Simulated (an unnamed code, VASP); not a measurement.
One calculation of Ta2Si, two programs

The input INCAR:

```
SYSTEM = Ta2Si
PREC     = Accurate       ! precision mode
ENCUT    = 520            ! plane-wave cutoff, eV
EDIFF    = 1E-6           ! SCF threshold, eV
ISMEAR   = 0              ! smearing method
SIGMA    = 0.1            ! smearing width, eV
LREAL    = .False.        ! projectors in reciprocal space
LASPH    = .True.         ! aspherical terms in the spheres
NELM     = 80             ! most SCF steps
ALGO     = Fast           ! electronic algorithm
ISIF     = 2              ! what is computed and relaxed
LWAVE    = .False.        ! write WAVECAR
LCHARG   = .False.        ! write CHGCAR
GGA      = PS             ! functional
NBANDS   = 35             ! bands
```

KPOINTS

```
Automatic mesh
0
Gamma
  6 6 6
  0 0 0
```

The input POSCAR:

```
Ta2Si
1.0
   -3.1352151937      3.0490344036      2.5335149993
    3.0934842448     -3.0435399949      2.4757331291
    3.1303686861      3.0386934872     -2.5267923988
Ta Si
4 2
Direct
    0.6550624683      0.8006492982      0.5160073376
    0.8287755016      0.3508092333      0.1609851986
    0.3803075488      0.1684540182      0.5109796438
    0.1759711353      0.6916033230      0.8411975825
    0.2697333859      0.2604811963     -0.0109546062
    0.7722034753      0.7847609141     -0.0022377297
```

Input for the unnamed code:

```yaml
crystal:
  lattice:
    - [-3.1352151937, 3.0490344036, 2.5335149993]
    - [3.0934842448, -3.0435399949, 2.4757331291]
    - [3.1303686861, 3.0386934872, -2.5267923988]
  atoms:
    - { symbol: Ta, position: [0.6550624683, 0.8006492982, 0.5160073376] }
    - { symbol: Ta, position: [0.8287755016, 0.3508092333, 0.1609851986] }
    - { symbol: Ta, position: [0.3803075488, 0.1684540182, 0.5109796438] }
    - { symbol: Ta, position: [0.1759711353, 0.691603323, 0.8411975825] }
    - { symbol: Si, position: [0.2697333859, 0.2604811963, -0.0109546062] }
    - { symbol: Si, position: [0.7722034753, 0.7847609141, -0.0022377297] }
basis:
  ecutwfc: 420
kpoints:
  mp_grid: { grid: [6, 6, 6] }
hamiltonian:
  xc: pbesol
scf:
  occupations: { method: gaussian, width: 0.1 }
output:
  forces: true
  stress: true
  eigenvalues: true
```

Change from the starting cell: kmesh displaced: [6, 6, 6] Gamma-centred.

Alike in both runs: task single point; functional PBEsol; k mesh 6 × 6 × 6; occupations gaussian, width 0.1 eV; no spin polarisation.

|  | VASP | unnamed code |
| --- | --- | --- |
| version | VASP 6.6.1 | unnamed code |
| potentials or method | VASP PAW PBE potentials, release 64 (Ta_pv, Si) | scalar-relativistic, plane waves, PAW |
| plane-wave cutoff (eV) | 520 | 420 |
| valence electrons in the cell | 52 | 60 |

```csv
,VASP,unnamed code,unnamed code less VASP
gap on the k mesh at the Fermi level (eV),none,none,-
pressure (GPa),5.1,4.7,-0.32
"traceless stress, the component that is largest in VASP (GPa)",-4.30,-4.32,-0.023
rms of the force components (eV/Å),1.487,1.481,-0.0060
```

VASP's potentials were made for PBE, not for PBEsol. Atom by atom the forces differ by 0.008 eV/Å (rms over components). A gap of «none» marks a metal or a gap that the smearing closes. VASP's potentials hold 52 valence electrons a cell and the unnamed code's 60, so a difference there can come from the potentials and not from the codes.

Spin-orbit coupling is off throughout.

How long it took:

|  | unnamed code | VASP |
| --- | --- | --- |
| wall time | 61 s | not given |
| run on | 1 thread | 1 core |
| processor | Intel Xeon at 2.5 GHz (Skylake/Cascade Lake) | AMD EPYC 9R45 (Zen 5) |
| launch command | `dft run input.yaml --threads 1 --pin off --max-ram 2560MiB --backend cpu --events-out ev --progress --plain --runs-dir out` | `mpirun -np 1 vasp_std > vasp.out` |

Each run was timed once on a shared host, so it is rough. A time includes anything else that the run computed. The unnamed code was a development build. These times show the scale of the cost.
